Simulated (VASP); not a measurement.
Write the native input for VASP 6.6.1 that does the following.

```yaml
Task: single point
Functional: PBE
Potentials_or_basis: VASP PAW PBE potentials, release 64 (Sn_d, O, F)
Cutoff: 520 eV
k_mesh: 1 × 1 × 1
Occupations: fermi-dirac, width 0.01 eV
Spin: collinear spin
Fixed_moment: 1 μB
Dipole_correction: no
Further_INCAR_settings: LREAL = Auto; ALGO = Normal; EDIFF = 1e-06; NBANDS = 478
```

The structure of Sn32O64F (a cell with a defect) lies in POSCAR:

```
Sn32O64F
1.0
    0.0000000000      9.6549200600      6.4759066800
    9.6549200600      0.0000000000      6.4759066800
    9.6549200600      9.6549200600      0.0000000000
Sn O F
32 64 1
Direct
    0.1263427327      0.1264998546      0.1234661715
    0.3746331919      0.3765712711      0.3747483623
   -0.0007891615     -0.0021446362      0.0013067214
    0.2529814020      0.2497687395      0.2477027020
    0.1248507219      0.1247510836      0.6232927070
    0.3772302776      0.3782274894      0.8718255328
    0.0019088628      0.0005116477      0.4986588239
    0.2419596621      0.2493133221      0.7534718837
    0.1265605419      0.6250461814      0.1248779977
    0.3764213022      0.8750358914      0.3754068802
   -0.0000686053      0.5009810119      0.0010047083
    0.2508262140      0.7509204634      0.2497890132
    0.1257819701      0.6256567458      0.6255170521
    0.3761677921      0.8758788171      0.8743569067
   -0.0000413599      0.5010283507      0.5004373207
    0.2517285068      0.7499990228      0.7500484049
    0.6261060464      0.1251303812      0.1247830293
    0.8784247975      0.3735883028      0.3760887484
    0.5001983173      0.0020325147      0.0003410937
    0.7503417874      0.2510764418      0.2502089101
    0.6299512968      0.1230722165      0.6243789229
    0.8743562571      0.3759579306      0.8760308922
    0.5005947093      0.0014534456      0.5001902728
    0.7530835804      0.2485452756      0.7498096501
    0.6250725370      0.6265443254      0.1244943113
    0.8762489809      0.8764884443      0.3739508059
    0.5005950982      0.5008679124     -0.0000553764
    0.7504800278      0.7487345965      0.2511648268
    0.6253604320      0.6282803941      0.6246324136
    0.8757299810      0.8746882323      0.8754211311
    0.4996316188      0.5012483074      0.5006122921
    0.7515057824      0.7496572948      0.7498044210
    0.0334099334      0.2216297207      0.3685608727
    0.2796358677      0.4717915757      0.1243161046
    0.2235262669      0.0280012922      0.3745334751
    0.4734208831      0.2791744276      0.1242917819
    0.0011429166      0.0008585020      0.1525035135
    0.2511545055      0.2506383956      0.4017825422
    0.0020524183      0.0004014466      0.3452205761
    0.2522948209      0.2513676253      0.0934724127
    0.0248493584      0.2201603489      0.8787513908
    0.2800479241      0.4692545658      0.6280394495
    0.2200960602      0.0278980940      0.8750771710
    0.4546702169      0.2632604498      0.5950310688
    0.0008487442     -0.0009355274      0.6531599851
    0.2539702575      0.2497700156      0.9003211225
   -0.0000738309      0.0004753191      0.8461250617
    0.2422961800      0.2543448556      0.5963293032
    0.0291937088      0.7223787335      0.3748038360
    0.2791105000      0.9725593280      0.1247763241
    0.2217486621      0.5298600686      0.3743017417
    0.4722794210      0.7807225756      0.1227088299
   -0.0010555444      0.5011728500      0.1548748397
    0.2517382043      0.7488821444      0.4041048230
    0.0023315089      0.5001363556      0.3463721550
    0.2508143496      0.7513412281      0.0959836538
    0.0295005242      0.7221897395      0.8745630978
    0.2788466677      0.9727478040      0.6255384484
    0.2202454204      0.5285868651      0.8786767803
    0.4723986045      0.7822845467      0.6261799373
    0.0009531711      0.5003182586      0.6539910398
    0.2505640180      0.7506475992      0.9037438303
    0.0015355198      0.4993955715      0.8469808790
    0.2509453662      0.7503973523      0.5968371063
    0.5282050621      0.2229016539      0.3752896272
    0.7784923353      0.4721187992      0.1254041181
    0.7226316175      0.0302192559      0.3748253199
    0.9721365461      0.2792083853      0.1250534808
    0.5007212512     -0.0004546229      0.1545875407
    0.7496763187      0.2523118693      0.4043561260
    0.5013136841      0.0005175128      0.3466831869
    0.7497000663      0.2507006992      0.0974189102
    0.5311154444      0.2232146041      0.8837251669
    0.7772055158      0.4708314618      0.6227266344
    0.7214269146      0.0271928911      0.8773650903
    0.9736241135      0.2798893173      0.6265246090
    0.5069701169     -0.0066627221      0.6542467477
    0.7525103239      0.2499242880      0.9033462653
    0.4992187632      0.0053624733      0.8445742376
    0.7787872988      0.2292261459      0.5939851237
    0.5298213196      0.7222753212      0.3725801447
    0.7786030637      0.9705722347      0.1257665163
    0.7206091164      0.5259165670      0.3805503892
    0.9716577983      0.7771771617      0.1263695218
    0.5006201378      0.5005457715      0.1535155734
    0.7505913956      0.7520420549      0.4028631054
    0.4985563339      0.5052177044      0.3450483722
    0.7516905806      0.7486000320      0.0971581876
    0.5297587675      0.7220472576      0.8763332473
    0.7809505530      0.9692063841      0.6230742256
    0.7222551160      0.5289534638      0.8751864893
    0.9732174132      0.7784778413      0.6247644348
    0.4841114141      0.5258145041      0.6514633946
    0.7511813091      0.7502621922      0.9031854698
    0.5018757464      0.5016637302      0.8460340156
    0.7530667351      0.7494070466      0.5957996375
    0.5382328694      0.3045882628      0.6663341210
```

The input as run:

INCAR

```
ALGO = Normal
EDIFF = 1E-6
ENCUT = 520
GGA = PE
ISIF = 2
ISMEAR = -1
ISPIN = 2
LASPH = True
LCHARG = False
LORBIT = 11
LREAL = Auto
LUSENCCL = False
LWAVE = False
MAGMOM = 0 0 0 0 0 0 0 0 0 0 0 0 0 0 0 0 0 0 0 0 0 0 0 0 0 0 0 0 0 0 0 0 0.02 0 0 0 0 0 0 0 0 0 0 0.38 0 0 0 0.07 0 0 0 0 0 0 0 0 0 0 0 0 0 0 0 0 0.01 0 0 0 0 0 0 0 0 0 0 0.03 0 0 0 0.3 0 0 0 0 0 0 0 0 0 0 0 0 0 0 0 0 0.25
NBANDS = 478
NELM = 150
NUPDOWN = 1.0
PREC = Accurate
SIGMA = 0.01
```

KPOINTS

```
k-points
0
Gamma
  1 1 1
```

Potentials or basis: VASP PAW PBE potentials, release 64 (Sn_d, O, F).

Command:

```bash
$ cat potpaw_PBE.64/Sn_d/POTCAR potpaw_PBE.64/O/POTCAR potpaw_PBE.64/F/POTCAR > POTCAR
$ mpirun -np 1 vasp_gam > vasp.out
```

It gave:

```yaml
Pressure: 1.0 GPa
Largest_force: 0.074 eV/Å
Net_moment: 1.00 μB per cell
Site_moments: Sn -0.00, +0.00, -0.01 (each value once); O +0.00, -0.00, +0.53, +0.07, +0.01, +0.02 (each value once); F +0.22 μB
Valence_electrons_inside_the_program's_atomic_spheres: Sn 12.22, 12.24, 12.25, 12.20, 12.23, 12.27, 12.17, 12.15 (each value once); O 5.05, 5.04, 4.91, 5.03 (each value once); F 6.06
```

Caveat: the k points lie up to 0.67 Å⁻¹ apart; the total moment is fixed, so each spin has its own Fermi level and the state may be an excited one.

It took 6.4 min on 1 × NVIDIA H100 80GB with 1 thread of AMD EPYC 7R13 Processor (Zen 3) (shared host), peak memory 2.5 GiB.
